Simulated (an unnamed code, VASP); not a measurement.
# Two plane-wave programs on HfS2

INCAR

```
SYSTEM = HfS2
PREC = Accurate
ENCUT = 400
EDIFF = 1E-6
ISMEAR = 0
SIGMA = 0.04
LREAL = .FALSE.
LASPH = .TRUE.
NELM = 120
ALGO = Normal
ISIF = 2
LWAVE = .FALSE.
LCHARG = .FALSE.
LDIPOL = .TRUE.
IDIPOL = 3
DIPOL = 0.5 0.5 0.421
GGA = PS
IVDW = 13
NBANDS = 43
GGA_COMPAT = .FALSE.
NELMDL = -8
```

File KPOINTS:

```
Automatic mesh
0
G
  6 6 1
  0 0 0
```

File POSCAR:

```
HfS2
1.0
    0.0000000000      6.3539955582      0.0000000000
   -5.5027215965     -3.1769977791      0.0000000000
    0.0000000000      0.0000000000     21.0800000000
S Hf
6 3
Direct
    0.6666670000      0.6666670000      0.3545269454
    0.3332598135      1.0001081945      0.3545474927
    0.9999973336      0.3332659061      0.3545451495
    0.3334150015      0.3333836561      0.4884950515
    1.0000255727      0.6666962967      0.4884796767
    0.6664936437      0.9999572783      0.4884716322
    0.3333305569      0.6666586205      0.4212229273
   -0.0000190910      0.0000154405      0.4213127872
    0.6666179296      0.3333638108      0.4212973372
```

Input for the unnamed code:

```yaml
crystal:
  lattice:
    - [0.0, 6.3539955582, 0.0]
    - [-5.5027215965, -3.1769977791, 0.0]
    - [0.0, 0.0, 21.08]
  atoms:
    - { symbol: S, position: [0.666667, 0.666667, 0.3545269454] }
    - { symbol: S, position: [0.3332598135, 1.0001081945, 0.3545474927] }
    - { symbol: S, position: [0.9999973336, 0.3332659061, 0.3545451495] }
    - { symbol: Hf, position: [0.3333305569, 0.6666586205, 0.4212229273] }
    - { symbol: Hf, position: [-1.9091e-05, 1.54405e-05, 0.4213127872] }
    - { symbol: Hf, position: [0.6666179296, 0.3333638108, 0.4212973372] }
    - { symbol: S, position: [0.3334150015, 0.3333836561, 0.4884950515] }
    - { symbol: S, position: [1.0000255727, 0.6666962967, 0.4884796767] }
    - { symbol: S, position: [0.6664936437, 0.9999572783, 0.4884716322] }
basis:
  ecutwfc: 420
kpoints:
  mp_grid: { grid: [6, 6, 1] }
hamiltonian:
  xc: pbesol
  dispersion: d4
  pseudopotentials: { kind: paw, paw: { folder: soft_1 } }
scf:
  occupations: { method: gaussian, width: 0.04 }
  n_extra_bands: 9
  max_iter: 160
output:
  forces: true
  eigenvalues: true
efield:
  axis: 3
  dipole_correction: true
```

Alike in both runs: task single point; functional PBEsol; dispersion D4; k mesh 6 × 6 × 1; occupations gaussian, width 0.04 eV; no spin polarisation.

```csv
,VASP,unnamed code
version,VASP 6.6.1,unnamed code
potentials or method,"VASP PAW PBE potentials, release 64 (S, Hf_pv), cutoff 400 eV","scalar-relativistic, plane waves, PAW"
valence electrons in the cell,66,114
```

The unnamed code gave:

* gap on the k mesh at the Fermi level (eV): 1.35
* least direct gap on the mesh (eV): 1.79
* rms of the force components (eV/Å): 0.034

Question: Estimate VASP's values.

Answer: gap on the k mesh at the Fermi level (eV): 1.36; least direct gap on the mesh (eV): 1.80; rms of the force components (eV/Å): 0.047.

VASP's potentials were made for PBE, not for PBEsol, and the unnamed code warns of the same on its side. VASP's potentials hold 66 valence electrons a cell and the unnamed code's 114, so a difference there can come from the potentials and not from the codes.

Neither program's run includes spin-orbit coupling.

How long it took:

|  | unnamed code | VASP |
| --- | --- | --- |
| wall time | 56 s | not given |
| run on | 4 threads | 1 core |
| processor | Intel Xeon at 2.5 GHz (Skylake/Cascade Lake) | AMD EPYC 7R43 (Zen 3) |
| launch command | `dft run input.yaml --threads 4 --pin off --max-ram 12288MiB --backend cpu --events-out ev --progress --plain --runs-dir out` | `mpirun -np 1 vasp_std > vasp.out` |

Each run was timed once on a shared host, so it is rough. A run may also have computed things that aren't shown. The unnamed code was a development build.
